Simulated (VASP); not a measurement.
# Mn3Si (Fm-3m) in VASP: notebook, part 2 of 3

VASP 6.6.1.

### 3 Single point, LDA (14.64 Å³/atom)

This run uses another cell than the first one, of 14.64 Å³/atom.

INCAR reads:

```
PREC = Accurate
ENCUT = 520
EDIFF = 1E-6
ISMEAR = -1
SIGMA = 0.05
LREAL = F
LASPH = T
NELM = 60
ALGO = Normal
ISIF = 2
LWAVE = F
LCHARG = F
NBANDS = 30
```

KPOINTS reads:

```
regular mesh
0
Gamma
  10 10 10
```

POSCAR reads:

```
Mn3Si
1.0
    0.0000000000      3.0819188241      3.0819188241
    3.0819188241      0.0000000000      3.0819188241
    3.0819188241      3.0819188241      0.0000000000
Mn Si
3 1
Direct
    0.5000000000      0.5000000000      0.5000000000
    0.2500000000      0.2500000000      0.2500000000
    0.7500000000      0.7500000000      0.7500000000
    0.0000000000      0.0000000000      0.0000000000
```

Potentials or basis: VASP PAW LDA potentials, release 64 (Mn_pv, Si).

The run is started by

```
$ cat potpaw_LDA.64/Mn_pv/POTCAR potpaw_LDA.64/Si/POTCAR > POTCAR
$ mpirun -np 1 vasp_std > vasp.out
```

OUTCAR:

```text
PREC = Accurate
   ENCUT = 520
   EDIFF = 1E-6
   ISMEAR = -1
   LREAL = F
   LASPH = T
   NELM = 60
   ISIF = 2

 ion  position               nearest neighbor table
   1  0.500  0.500  0.500-   2 2.67   2 2.67   2 2.67   3 2.67   3 2.67   3 2.67   3 2.67   2 2.67
                             4 3.08   4 3.08   4 3.08   4 3.08   4 3.08   4 3.08
   2  0.250  0.250  0.250-   4 2.67   4 2.67   4 2.67   1 2.67   1 2.67   1 2.67   4 2.67   1 2.67
                             3 3.08   3 3.08   3 3.08   3 3.08   3 3.08   3 3.08
   3  0.750  0.750  0.750-   1 2.67   1 2.67   1 2.67   4 2.67   4 2.67   4 2.67   4 2.67   1 2.67
                             2 3.08   2 3.08   2 3.08   2 3.08   2 3.08   2 3.08
   4  0.000  0.000  0.000-   3 2.67   3 2.67   3 2.67   2 2.67   2 2.67   2 2.67   3 2.67   2 2.67
                             1 3.08   1 3.08   1 3.08   1 3.08   1 3.08   1 3.08

  LATTYP: Found a face centered cubic cell.
 ALAT       =     6.1638376482

  Lattice vectors:

 A1 = (   0.0000000000,   3.0819188241,   3.0819188241)
 A2 = (   3.0819188241,   0.0000000000,   3.0819188241)
 A3 = (   3.0819188241,   3.0819188241,   0.0000000000)

Analysis of symmetry for initial positions (statically):
=====================================================================
 Subroutine PRICEL returns:
 Original cell was already a primitive cell.

 Routine SETGRP: Setting up the symmetry group for a
 face centered cubic supercell.

 Subroutine GETGRP returns: Found 48 space group operations
 (whereof 48 operations were pure point group operations)
 out of a pool of 48 trial point group operations.

The static configuration has the point symmetry O_h .

Analysis of symmetry for dynamics (positions and initial velocities):
=====================================================================
 Subroutine PRICEL returns:
 Original cell was already a primitive cell.

 Routine SETGRP: Setting up the symmetry group for a
 face centered cubic supercell.

 Subroutine GETGRP returns: Found 48 space group operations
[... 121 lines left out ...]
   EFERMI =   0.00;   METHOD = LEGACY
   ISMEAR =    -1;   SIGMA  =   0.05  broadening in eV -4-tet -1-fermi 0-gaus
   EFERMI_NEDOS =   21; number of points for ismear=-14 and -15
   IALGO  =     38    algorithm
   IMIX   =      4    mixing-type and parameters
     AMIX     =   0.40;   BMIX     =  1.00
     AMIX_MAG =   1.60;   BMIX_MAG =  1.00
  volume/ion in A,a.u.               =      14.64        98.77
  Fermi-wavevector in a.u.,A,eV,Ry     =   1.477066  2.791249 29.684141  2.181723
  Thomas-Fermi vector in A             =   2.591515
   LORBIT       =      0    0 simple, 1 ext, 2 COOP (PROOUT), +10 PAW based schemes
   GGA     = CA    functional components
   LHFCALC =     F    Hartree Fock is set to
   AEXX    =    0.0000 exact exchange contribution
   IVDW    =     0    specifies the selected vdW correction
   LEPSILON=     F    determine dielectric tensor
   LRPA    =     F    only Hartree local field effects (RPA)
 non-spin polarized calculation
  energy-cutoff  :      520.00
  volume of cell :       58.55
 maximum number of plane-waves:      1596
   NGX = 17   NGY = 17   NGZ = 17

 number of electron      43.0000046 magnetization

 Free energy of the ion-electron system (eV)
  ---------------------------------------------------
  ext. energy  EPLUGINS =         0.00000000
  ---------------------------------------------------
  free energy    TOTEN  =       -33.89515543 eV

  energy without entropy =      -33.81079855  energy(sigma->0) =      -33.85297699

 E-fermi :   7.3684     XC(G=0): -12.2247

 val. band max:        7.3647336324   @ k =   0.4000   0.2000   0.0000
 cond. band min:       7.3774709461   @ k =   0.3000   0.2000   0.0000
 fundamental gap:      0.0127373137
 Fermi energy:         7.3684243994

 k-point     1 :       0.0000    0.0000    0.0000
  band No.  band energies     occupation
      1     -40.3313      2.00000
      2     -40.3313      2.00000
      3     -40.3313      2.00000
      4     -40.0026      2.00000
      5     -40.0026      2.00000
      6     -40.0026      2.00000
[... 781 lines left out ...]
     29      10.8896      0.00000
     30      12.1294      0.00000

 [... further k-points ...]
[... 5 lines left out ...]
  --------------------------------------------------------------------------------------
  -------------------------------------------------------------------------------------
  Total      -17.6645052    -17.6645052    -17.6645052      0.0000000     -0.0000000     -0.0000000
  in kB     -483.4131691   -483.4131691   -483.4131691      0.0000000     -0.0000000     -0.0000000
  external PRESSURE =    -483.4131691 kB  Pullay stress =       0.0000000 kB

 VOLUME and BASIS-vectors are now :
 -----------------------------------------------------------------------------
  energy-cutoff  :      520.00
  volume of cell :       58.55
      direct lattice vectors                 reciprocal lattice vectors
     0.000000000  3.081918824  3.081918824    -0.162236590  0.162236590  0.162236590
     3.081918824  0.000000000  3.081918824     0.162236590 -0.162236590  0.162236590
     3.081918824  3.081918824  0.000000000     0.162236590  0.162236590 -0.162236590

 POSITION                                       TOTAL-FORCE (eV/Angst)
 -----------------------------------------------------------------------------------
      3.08192      3.08192      3.08192         0.000000     -0.000000      0.000000
      1.54096      1.54096      1.54096        -0.000000     -0.000000      0.000000
      4.62288      4.62288      4.62288         0.000000      0.000000     -0.000000
      0.00000      0.00000      0.00000         0.000000     -0.000000      0.000000
 -----------------------------------------------------------------------------------
    total drift:                               -0.000000     -0.000000      0.000000

  FREE ENERGIE OF THE ION-ELECTRON SYSTEM (eV)
  ---------------------------------------------------
  free  energy   TOTEN  =       -33.8951554308 eV

  energy  without entropy=      -33.8107985512  energy(sigma->0) =      -33.85297699
```

OSZICAR:

```text
N       E                     dE             d eps       ncg     rms          rms(c)
DAV:   1     0.482324547798E+03    0.48232E+03   -0.24346E+04  2828   0.172E+03
DAV:   2    -0.112382441467E+02   -0.49356E+03   -0.47820E+03  2820   0.506E+02
DAV:   3    -0.390259330119E+02   -0.27788E+02   -0.26524E+02  3110   0.133E+02
DAV:   4    -0.397128725232E+02   -0.68694E+00   -0.68334E+00  3168   0.207E+01
DAV:   5    -0.397286010842E+02   -0.15729E-01   -0.15725E-01  3200   0.336E+00    0.208E+01
DAV:   6    -0.434515452329E+02   -0.37229E+01   -0.12689E+02  3080   0.895E+01    0.416E+01
DAV:   7    -0.478057093755E+02   -0.43542E+01   -0.67852E+01  3150   0.756E+01    0.492E+01
DAV:   8    -0.339668244847E+02    0.13839E+02   -0.38636E+01  3066   0.409E+01    0.533E+00
DAV:   9    -0.339510341545E+02    0.15790E-01   -0.10914E+00  2904   0.644E+00    0.322E+00
DAV:  10    -0.339062327890E+02    0.44801E-01   -0.11917E-01  3184   0.267E+00    0.235E+00
DAV:  11    -0.338998702945E+02    0.63625E-02   -0.52425E-02  3056   0.206E+00    0.134E+00
DAV:  12    -0.338958064606E+02    0.40638E-02   -0.15166E-02  3218   0.101E+00    0.501E-01
DAV:  13    -0.338952211927E+02    0.58527E-03   -0.16262E-03  3120   0.330E-01    0.157E-01
DAV:  14    -0.338951617299E+02    0.59463E-04   -0.16198E-04  3310   0.911E-02    0.567E-02
DAV:  15    -0.338951594368E+02    0.22931E-05   -0.67599E-06  2696   0.200E-02    0.396E-02
DAV:  16    -0.338951555685E+02    0.38683E-05   -0.45546E-06  1866   0.161E-02    0.678E-03
DAV:  17    -0.338951554308E+02    0.13772E-06   -0.51171E-07  1520   0.467E-03
   1 F= -.33895155E+02 E0= -.33852977E+02  d E =-.843569E-01
```

It took 61 s on 1 thread of Intel Xeon Platinum 8488C (Sapphire Rapids), shared host; peak memory 0.19 GiB.

Results:

```
Free energy            : -33.8952 eV
Pressure               : -48.3 GPa
Band gap on the k mesh : zero (an odd number of electrons rules out a gap without spin polarisation)
```

Levels at points of the mesh, in eV from the Fermi level:
```csv
k point,band 18,band 19,band 20,band 21,band 22,band 23,band 24,band 25
"(0.00, 0.00, 0.00)",-1.52,0.26,0.26,0.26,0.33,0.33,0.64,0.64
"(0.50, 0.00, 0.00)",-1.25,-0.65,-0.59,-0.59,0.26,0.26,0.37,0.37
"(0.50, 0.50, 0.00)",-1.33,-0.77,-0.38,-0.38,-0.07,0.21,0.24,0.61
```

Caveat: the cell stands under tension; the run has no spin polarisation.

### 4 Single point, LDA, collinear spin, ferromagnetic start (7.73 Å³/atom)

This run uses another cell than the first one, of 7.73 Å³/atom.

INCAR reads:

```
SYSTEM = Mn3Si
PREC     = Accurate       ! precision mode
ENCUT    = 520            ! plane-wave cutoff, eV
EDIFF    = 1E-6           ! SCF threshold, eV
ISMEAR   = -1             ! smearing method
SIGMA    = 0.05           ! smearing width, eV
LREAL    = .False.        ! projectors in reciprocal space
LASPH    = .True.         ! aspherical terms in the spheres
NELM     = 150            ! most SCF steps
ALGO     = Normal         ! electronic algorithm
ISIF     = 2              ! what is computed and relaxed
LWAVE    = .False.        ! write WAVECAR
LCHARG   = .False.        ! write CHGCAR
ISPIN    = 2              ! spin polarisation
MAGMOM   = 4 4 4 0        ! initial moments
LORBIT   = 11             ! projections on sites
LMAXMIX  = 4              ! l up to which the mixer works
NBANDS   = 34             ! bands
```

KPOINTS reads:

```
Automatic mesh
0
Gamma
  10 10 10
  0 0 0
```

POSCAR reads:

```
Mn3Si
1.0
    0.0000000000      2.4909547384      2.4909547384
    2.4909547384      0.0000000000      2.4909547384
    2.4909547384      2.4909547384      0.0000000000
Mn Si
3 1
Direct
    0.5000000000      0.5000000000      0.5000000000
    0.2500000000      0.2500000000      0.2500000000
    0.7500000000      0.7500000000      0.7500000000
    0.0000000000      0.0000000000      0.0000000000
```

The run is started by

```
$ cat potpaw_LDA.64/Mn_pv/POTCAR potpaw_LDA.64/Si/POTCAR > POTCAR
$ mpirun -np 1 vasp_std > vasp.out
```

Wall time 95 s (1 thread of Intel Xeon Platinum 8488C (Sapphire Rapids), shared host); peak memory 0.19 GiB.

It converged, with:

| Quantity | Value |
| --- | --- |
| Free energy | -33.7802 eV |
| Pressure | 157.4 GPa |
| Net moment | 0.00 μB per cell |
| Valence electrons inside the program's atomic spheres | Mn 12.82, 13.01 (each value once); Si 2.00 |

Levels at points of the mesh, in eV from the Fermi level:
Spin up:
| k point | band 18 | band 19 | band 20 | band 21 | band 22 | band 23 | band 24 | band 25 |
| --- | --- | --- | --- | --- | --- | --- | --- | --- |
| (0.00, 0.00, 0.00) | -3.36 | 0.48 | 0.48 | 0.48 | 0.72 | 0.72 | 1.74 | 1.74 |
| (0.50, 0.00, 0.00) | -2.91 | -1.69 | -1.69 | -1.24 | 0.60 | 0.60 | 0.91 | 0.91 |
| (0.50, 0.50, 0.00) | -3.32 | -2.50 | -0.46 | -0.46 | 0.33 | 0.47 | 0.56 | 1.30 |
Spin down:
```
           k point  band 18  band 19  band 20  band 21  band 22  band 23  band 24  band 25
(0.00, 0.00, 0.00)    -3.36     0.48     0.48     0.48     0.72     0.72     1.74     1.74
(0.50, 0.00, 0.00)    -2.91    -1.69    -1.69    -1.24     0.60     0.60     0.91     0.91
(0.50, 0.50, 0.00)    -3.32    -2.49    -0.46    -0.46     0.33     0.47     0.56     1.31
```

Caveat: the cell stands under pressure.

### 5 Single point, LDA, collinear spin, ferromagnetic start

This run uses another cell than the first one, of 7.73 Å³/atom.

INCAR reads:

```
SYSTEM = Mn3Si
PREC = Accurate
ENCUT = 520
EDIFF = 1E-7
ISMEAR = 1
SIGMA = 0.005
LREAL = .False.
LASPH = .True.
NELM = 150
ALGO = Normal
ISIF = 2
LWAVE = .False.
LCHARG = .False.
ISPIN = 2
MAGMOM = 4 4 4 0
LORBIT = 11
LMAXMIX = 4
NBANDS = 34
```

KPOINTS reads:

```
regular mesh
0
Gamma
  10 10 10
  0 0 0
```

POSCAR is that of step 4.

Potentials or basis: VASP PAW LDA potentials, release 64 (Mn_pv, Si).

The run is started by

```
$ cat potpaw_LDA.64/Mn_pv/POTCAR potpaw_LDA.64/Si/POTCAR > POTCAR
$ mpirun -np 1 vasp_std > vasp.out
```

OUTCAR:

```text
SYSTEM = Mn3Si
   PREC = Accurate
   ENCUT = 520
   EDIFF = 1E-7
   ISMEAR = 1
   LREAL = .False.
   LASPH = .True.
   NELM = 150
   ISIF = 2
   ISPIN = 2
   LORBIT = 11

 ion  position               nearest neighbor table
   1  0.500  0.500  0.500-   2 2.16   2 2.16   2 2.16   2 2.16   3 2.16   3 2.16   3 2.16   3 2.16
                             4 2.49   4 2.49   4 2.49   4 2.49   4 2.49   4 2.49
   2  0.250  0.250  0.250-   4 2.16   4 2.16   4 2.16   1 2.16   4 2.16   1 2.16   1 2.16   1 2.16
                             3 2.49   3 2.49   3 2.49   3 2.49   3 2.49   3 2.49
   3  0.750  0.750  0.750-   1 2.16   1 2.16   1 2.16   1 2.16   4 2.16   4 2.16   4 2.16   4 2.16
                             2 2.49   2 2.49   2 2.49   2 2.49   2 2.49   2 2.49
   4  0.000  0.000  0.000-   3 2.16   3 2.16   3 2.16   2 2.16   3 2.16   2 2.16   2 2.16   2 2.16
[... 1971 lines left out ...]
 -----------------------------------------------------------------------------------
      2.49095      2.49095      2.49095        -0.000000      0.000000      0.000000
      1.24548      1.24548      1.24548         0.000000     -0.000000      0.000000
      3.73643      3.73643      3.73643         0.000000     -0.000000     -0.000000
      0.00000      0.00000      0.00000        -0.000000      0.000000      0.000000
 -----------------------------------------------------------------------------------
    total drift:                                0.000000      0.000000      0.000000

  FREE ENERGIE OF THE ION-ELECTRON SYSTEM (eV)
  ---------------------------------------------------
  free  energy   TOTEN  =       -33.7656826321 eV

  energy  without entropy=      -33.7656824010  energy(sigma->0) =      -33.76568256

 total charge

# of ion       s       p       d       tot
------------------------------------------
    1        0.557   6.707   5.557  12.820
    2        0.509   6.688   5.811  13.008
    3        0.509   6.688   5.811  13.008
    4        0.799   1.206   0.000   2.005
--------------------------------------------------
tot          2.374  21.288  17.179  40.841

 magnetization (x)

# of ion       s       p       d       tot
------------------------------------------
    1       -0.000   0.001   0.062   0.063
    2        0.000   0.001   0.038   0.039
    3        0.000   0.001   0.038   0.039
    4        0.000  -0.000   0.000   0.000
--------------------------------------------------
tot          0.001   0.003   0.137   0.141
```

stdout:

```text
POSCAR found type information on POSCAR MnSi
 POSCAR found :  2 types and       4 ions
 scaLAPACK will be used
 LDA part: xc-table for (Slater(with rela. corr.)+CA(PZ))
 , standard interpolation
 POSCAR, INCAR and KPOINTS ok, starting setup
 FFT: planning ... GRIDC
 FFT: planning ... GRID_SOFT
 FFT: planning ... GRID
 WAVECAR not read
 entering main loop
```

It took 89 s on 1 thread of Intel Xeon Platinum 8488C (Sapphire Rapids), shared host; peak memory 0.19 GiB.

Results:

| Item | Value |
| --- | --- |
| Free energy | -33.7657 eV |
| Pressure | 157.3 GPa |
| Net moment | 0.14 μB per cell |
| Site moments | Mn +0.06, +0.04 (each value once); Si +0.00 μB |
| Valence electrons inside the program's atomic spheres | Mn 12.82, 13.01 (each value once); Si 2.00 |

Levels at points of the mesh, in eV from the Fermi level:
Spin up:
```
           k point  band 19  band 20  band 21  band 22  band 23  band 24
(0.00, 0.00, 0.00)     0.45     0.45     0.45     0.67     0.67     1.72
(0.50, 0.00, 0.00)    -1.71    -1.71    -1.26     0.55     0.55     0.89
(0.50, 0.50, 0.00)    -2.54    -0.48    -0.48     0.28     0.44     0.53
```
Spin down:
| k point | band 19 | band 20 | band 21 | band 22 | band 23 | band 24 |
| --- | --- | --- | --- | --- | --- | --- |
| (0.00, 0.00, 0.00) | 0.49 | 0.49 | 0.49 | 0.74 | 0.74 | 1.75 |
| (0.50, 0.00, 0.00) | -1.68 | -1.68 | -1.24 | 0.61 | 0.61 | 0.92 |
| (0.50, 0.50, 0.00) | -2.48 | -0.45 | -0.45 | 0.35 | 0.48 | 0.57 |

Caveat: the cell stands under pressure.

[end of part 2 of 3]
